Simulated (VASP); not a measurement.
A run of VASP 6.6.1 is set up as follows.

Contents of INCAR:

```
  PREC = Accurate
  ENCUT = 520
  EDIFF = 1E-6
  ISMEAR = -1
  SIGMA = 0.05
  LREAL = False
  LASPH = True
  NELM = 80
  ALGO = Normal
  ISIF = 2
  LWAVE = False
  LCHARG = False
  GGA = PS
  NBANDS = 32
```

File KPOINTS:

```
regular mesh
0
Gamma
  6 6 6
```

Contents of POSCAR:

```
Ti3S2
1.0
    2.5041464592      1.4457696323      3.1093927625
   -2.5041464592      1.4457696323      3.1093927625
    0.0000000000     -2.8915392646      3.1093927625
Ti S
3 2
Direct
    0.0000000000      0.3475182155      0.6524817845
    0.6524817845      0.0000000000      0.3475182155
    0.3475182155      0.6524817845      0.0000000000
    0.1618881845      0.1618881845      0.1618881845
    0.8381118155      0.8381118155      0.8381118155
```

Potentials or basis: VASP PAW PBE potentials, release 64 (Ti_sv, S).

Launch:

```sh
$ cat potpaw_PBE.64/Ti_sv/POTCAR potpaw_PBE.64/S/POTCAR > POTCAR
$ mpirun -np 1 vasp_std > vasp.out
```

Problem. Estimate the band gap on the k mesh.

Solution. Zero (bands 24 and 25 overlap by 0.21 eV).

Problem. Estimate the largest force.

Solution. 0.016 eV/Å.

Problem. Estimate the pressure.

Solution. 30.1 GPa.

Forces in eV/Å, atoms in the order of the input:
```
Ti  -0.008  0.014  0.000
Ti  -0.008 -0.014  0.000
Ti   0.016  0.000  0.000
S    0.000  0.000 -0.002
S    0.000  0.000  0.002
```

Caveat: the cell stands under pressure; the PAW data sets were made with another functional, which shifts forces and pressure a little.

Cost: the PBEsol single point behind this (5 atoms in its input) took 24 s (wall time) on one MPI rank of Intel Xeon 6975P-C (Granite Rapids). The host was shared, so the time is rough.
